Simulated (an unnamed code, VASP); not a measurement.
**Al3Cu: VASP beside the unnamed code**

POSCAR

```
Al3Cu
1.0
    2.7449288000     -3.8962507000      0.0000000000
    2.7449288000      3.8962507000      0.0000000000
    0.0000000000      0.0000000000      2.8267497000
Al Cu
3 1
Direct
    0.0000000000      0.5000000000      0.0000000000
    0.5000000000      0.0000000000      0.0000000000
    0.5000000000      0.5000000000      0.5000000000
    0.0000000000      0.0000000000      0.5000000000
```

Contents of INCAR.step1:

```
SYSTEM = Al3Cu
PREC = Accurate
ENCUT = 520
ISMEAR = 0
SIGMA = 0.1
LREAL = .False.
LASPH = .True.
NELM = 100
NBANDS = 18
GGA = PE
ALGO = Normal
EDIFF = 1E-4
LWAVE = .True.
LCHARG = .False.
```

File INCAR.step2:

```
SYSTEM = Al3Cu
PREC = Accurate
ENCUT = 520
EDIFF = 1E-7
ISMEAR = 0
SIGMA = 0.1
LREAL = .False.
LASPH = .True.
NELM = 100
ALGO = Normal
ISIF = 2
LWAVE = .False.
LCHARG = .False.
METAGGA = R2SCAN
LMIXTAU = .True.
NBANDS = 18
ISTART = 1
```

Contents of KPOINTS:

```
regular mesh
0
Gamma
  10 10 16
  0 0 0
```

Input for the unnamed code:

```yaml
crystal:
  lattice:
    - [2.7449288, -3.8962507, 0.0]
    - [2.7449288, 3.8962507, 0.0]
    - [0.0, 0.0, 2.8267497]
  atoms:
    - { symbol: Al, position: [0.0, 0.5, 0.0] }
    - { symbol: Al, position: [0.5, 0.0, 0.0] }
    - { symbol: Al, position: [0.5, 0.5, 0.5] }
    - { symbol: Cu, position: [0.0, 0.0, 0.5] }
basis:
  ecutwfc: 500
kpoints:
  mp_grid: { grid: [10, 10, 16] }
  band_path:
    path:
      - [[0.0, 0.0, 0.0], [-0.5, 0.5, 0.0], [-0.37408189, 0.62591811, 0.0]]
      - [[0.37408189, 0.37408189, 0.0], [0.0, 0.0, 0.0], [0.0, 0.0, 0.5], [0.37408189, 0.37408189, 0.5]]
      - [[-0.37408189, 0.62591811, 0.5], [-0.5, 0.5, 0.5], [-0.5, 0.5, 0.0]]
      - [[0.0, 0.0, 0.0], [0.0, 0.5, 0.0], [0.0, 0.5, 0.5], [0.0, 0.0, 0.5], [-0.5, 0.5, 0.5]]
    npoints: 14
hamiltonian:
  xc: r2scan
scf:
  occupations: { method: gaussian, width: 0.1 }
  n_extra_bands: 10
output:
  forces: true
  stress: true
  eigenvalues: true
  populations: true
  dos: { projected: true, de: 0.02, nscf_kmesh: { grid: [12, 12, 20] } }
  bader: true
  write_density: true
  write_potential: true
  elf: true
  volumetric_format: npy
```

Alike in both runs: task single point; functional r2SCAN; k mesh 10 × 10 × 16; occupations gaussian, width 0.1 eV; no spin polarisation.

|  | VASP | unnamed code |
| --- | --- | --- |
| version | VASP 6.6.1 | unnamed code |
| potentials or method | VASP PAW PBE potentials, release 64 (Al, Cu) | scalar-relativistic, plane waves, PAW |
| plane-wave cutoff (eV) | 520 | 500 |
| valence electrons in the cell | 20 | 28 |

The unnamed code gave:

| Item | Value |
| --- | --- |
| gap on the k mesh at the Fermi level (eV) | none |
| pressure (GPa) | -3.1 |
| traceless stress, the component that is largest in VASP (GPa) | 0.07 |

Task: Estimate VASP's values.

Result: gap on the k mesh at the Fermi level (eV): none; pressure (GPa): -3.2; traceless stress, the component that is largest in VASP (GPa): 0.09.

VASP's potentials were made for PBE, not for r2SCAN. A gap of «none» marks a metal or a gap that the smearing closes. The functional is the same, so the differences come from potentials, cutoffs and numerics. VASP's potentials hold 20 valence electrons a cell and the unnamed code's 28, so a difference there can come from the potentials and not from the codes.

How long it took:

- unnamed code: 143 s of wall time on 1 thread of an Arm Neoverse V2, started by `dft run input.yaml --threads 1 --pin off --max-ram 3072MiB --backend cpu --events-out ev --progress --plain --runs-dir out`.

Each run was timed once on a shared host, so it is rough. A time includes anything else that the run computed. The unnamed code was a development build. These times show the scale of the cost.
